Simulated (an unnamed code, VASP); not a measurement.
## TaSe2: VASP beside the unnamed code

```
CELL_PARAMETERS angstrom
3.45831 0.00000 0.00000
-1.72916 2.99499 0.00000
0.00000 0.00000 25.58000
ATOMIC_POSITIONS crystal
Se 0.33333 0.66667 0.56934
Se 0.33333 0.66667 0.69880
Ta 0.66667 0.33333 0.63400
```

Alike in both runs: task single point; functional PBEsol; k mesh 12 × 12 × 1; occupations gaussian, width 0.04 eV; no spin polarisation.

|  | VASP | unnamed code |
| --- | --- | --- |
| version | VASP 6.6.1 | unnamed code |
| potentials or method | VASP PAW PBE potentials, release 64 (Se, Ta_pv), cutoff 400 eV | scalar-relativistic, plane waves, PAW |
| valence electrons in the cell | 23 | 45 |

|  | VASP | unnamed code | unnamed code less VASP |
| --- | --- | --- | --- |
| gap on the k mesh at the Fermi level (eV) | none | none | - |
| rms of the force components (eV/Å) | 0.024 | 0.015 | -0.0082 |

VASP's potentials were made for PBE, not for PBEsol, and the unnamed code warns of the same on its side. A gap of «none» marks a metal or a gap that the smearing closes. With one functional, cell and mesh, what is left measures potentials, basis and numerics. VASP's potentials hold 23 valence electrons a cell and the unnamed code's 45, so a difference there can come from the potentials and not from the codes. The unnamed code's warnings: xc potential rough in thin density.

Neither program's run includes spin-orbit coupling.

Cost of the runs:

- unnamed code: 11 s of wall time on 2 threads of an Arm Neoverse V2, started by `dft run input.yaml --threads 2 --pin off --max-ram 5120MiB --backend cpu --events-out ev --progress --plain --runs-dir out`.

Each run was timed once on a shared host, so it is rough. A time includes anything else that the run computed. The unnamed code was a development build. These times show the scale of the cost.
